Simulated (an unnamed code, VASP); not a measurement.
Two plane-wave programs on NaCuH3

The input INCAR:

```
ALGO     = Normal         # electronic algorithm
EDIFF    = 1E-6           # SCF threshold, eV
ENCUT    = 600            # plane-wave cutoff, eV
GGA      = PE             # functional
GGA_COMPAT= False        
ISIF     = 2              # what is computed and relaxed
ISMEAR   = 0              # smearing method
LASPH    = True           # aspherical terms in the spheres
LCHARG   = True           # write CHGCAR
LELF     = True           # ELF
LREAL    = False          # projectors in reciprocal space
LVHAR    = True         
LWAVE    = False          # write WAVECAR
NBANDS   = 18             # bands
NELM     = 120            # most SCF steps
PREC     = Accurate       # precision mode
SIGMA    = 0.1            # smearing width, eV
```

The input KPOINTS:

```
k-points
0
Gamma
  10 10 10
```

The input POSCAR:

```
NaCuH3
1.0
    3.5385226675      0.0000000000      0.0000000000
    0.0000000000      3.5385226675      0.0000000000
    0.0000000000      0.0000000000      3.5385226675
Na Cu H
1 1 3
Direct
    0.0000000000      0.0000000000      0.0000000000
    0.5000000000      0.5000000000      0.5000000000
    0.0000000000      0.5000000000      0.5000000000
    0.5000000000      0.0000000000      0.5000000000
    0.5000000000      0.5000000000      0.0000000000
```

Input for the unnamed code:

```yaml
crystal:
  lattice:
    - [3.5385226675, 0.0, 0.0]
    - [0.0, 3.5385226675, 0.0]
    - [0.0, 0.0, 3.5385226675]
  atoms:
    - { symbol: Na, position: [0.0, 0.0, 0.0] }
    - { symbol: Cu, position: [0.5, 0.5, 0.5] }
    - { symbol: H, position: [0.0, 0.5, 0.5] }
    - { symbol: H, position: [0.5, 0.0, 0.5] }
    - { symbol: H, position: [0.5, 0.5, 0.0] }
basis:
  ecutwfc: 420
kpoints:
  mp_grid: { grid: [10, 10, 10] }
hamiltonian:
  xc: pbe
scf:
  occupations: { method: gaussian, width: 0.1 }
output:
  forces: true
  stress: true
  eigenvalues: true
```

Alike in both runs: task single point; functional PBE; k mesh 10 × 10 × 10; occupations gaussian, width 0.1 eV; no spin polarisation.

```csv
,VASP,unnamed code
version,VASP 6.6.1,unnamed code
potentials or method,"VASP PAW PBE potentials, release 64 (Na_pv, Cu, H)","scalar-relativistic, plane waves, PAW"
plane-wave cutoff (eV),600,420
valence electrons in the cell,21,31
```

The unnamed code gave:

```
gap on the k mesh at the Fermi level (eV) : none
pressure (GPa)                            : -1.9
```

**Question.** Which values does VASP return?

**Answer.** gap on the k mesh at the Fermi level (eV): none; pressure (GPa): -1.7.

A gap of «none» marks a metal or a gap that the smearing closes. VASP's potentials hold 21 valence electrons a cell and the unnamed code's 31, so a difference there can come from the potentials and not from the codes.

How long it took:

|  | unnamed code | VASP |
| --- | --- | --- |
| wall time | 1.7 s | not given |
| run on | 1 thread | 1 core |
| processor | Intel Xeon Platinum 8488C (Sapphire Rapids) | Intel Xeon 8481C |
| launch command | `dft run input.yaml --threads 1 --pin off --max-ram 2560MiB --backend cpu --events-out ev --progress --plain --runs-dir out` | `mpirun -np 1 vasp_std > vasp.out` |

Each run was timed once on a host shared with other jobs, which can slow it. A run may also have computed things that aren't shown. The unnamed code was a development build. These times show the scale of the cost.
